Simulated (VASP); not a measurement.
Write the native input for VASP 6.6.1 that does the following.

```yaml
Task: relaxation of cell and atoms
Functional: PBE
Potentials_or_basis: VASP PAW PBE potentials, release 64 (Be, Br)
Cutoff: 600 eV
k_mesh: 10 × 10 × 10
Occupations: gaussian, width 0.1 eV
Spin: no spin polarisation
Dipole_correction: no
Further_INCAR_settings: ALGO = Normal; EDIFF = 1e-06; IBRION = 2; EDIFFG = -0.01; NSW = 100; ISIF = 3
```

The structure of Be7Br lies in POSCAR:

```
Be7Br
1.0
    0.0000000000      3.4865118746      3.4865118746
    3.4865118746      0.0000000000      3.4865118746
    3.4865118746      3.4865118746      0.0000000000
Be Br
7 1
Direct
    0.5000000000      0.0000000000      0.0000000000
    0.0000000000      0.5000000000      0.5000000000
    0.0000000000      0.5000000000      0.0000000000
    0.5000000000      0.0000000000      0.5000000000
    0.0000000000      0.0000000000      0.5000000000
    0.5000000000      0.5000000000      0.0000000000
    0.5000000000      0.5000000000      0.5000000000
    0.0000000000      0.0000000000      0.0000000000
```

The cell was generated, and may not be a known phase.

These files were run (other wordings do the same):

INCAR

```
SYSTEM = Be7Br
  PREC = Accurate
  ENCUT = 600
  EDIFF = 1E-6
  ISMEAR = 0
  SIGMA = 0.1
  LREAL = .FALSE.
  LASPH = .TRUE.
  NELM = 80
  ALGO = Normal
  ISIF = 3
  LWAVE = .FALSE.
  LCHARG = .FALSE.
  GGA = PE
  IBRION = 2
  NSW = 100
  EDIFFG = -0.01
```

KPOINTS

```
Automatic mesh
0
G
  10 10 10
  0 0 0
```

Potentials or basis: VASP PAW PBE potentials, release 64 (Be, Br).

Command:

```bash
$ cat potpaw_PBE.64/Be/POTCAR potpaw_PBE.64/Br/POTCAR > POTCAR
$ mpirun -np 1 vasp_std > vasp.out
```

It gave:

- Relaxed volume: 10.55 Å³/atom
- Relaxed cell: a = 4.924 Å, b = 4.924 Å, c = 4.924 Å, α = 60.00°, β = 60.00°, γ = 60.00°
- Space group after relaxing (to 0.1 Å): Fm-3m (No. 225)
- Energy gained by relaxing: 0.1 meV/atom
- Ionic steps: 2
- Pressure after relaxing: -0.1 GPa
- Band gap on the k mesh: zero (an odd number of electrons rules out a gap without spin polarisation)

Wall time 94 s on 1 thread of Intel(R) Xeon(R) Platinum 8259CL CPU @ 2.50GHz (Skylake/Cascade Lake), on a shared host, peak memory 0.28 GiB.
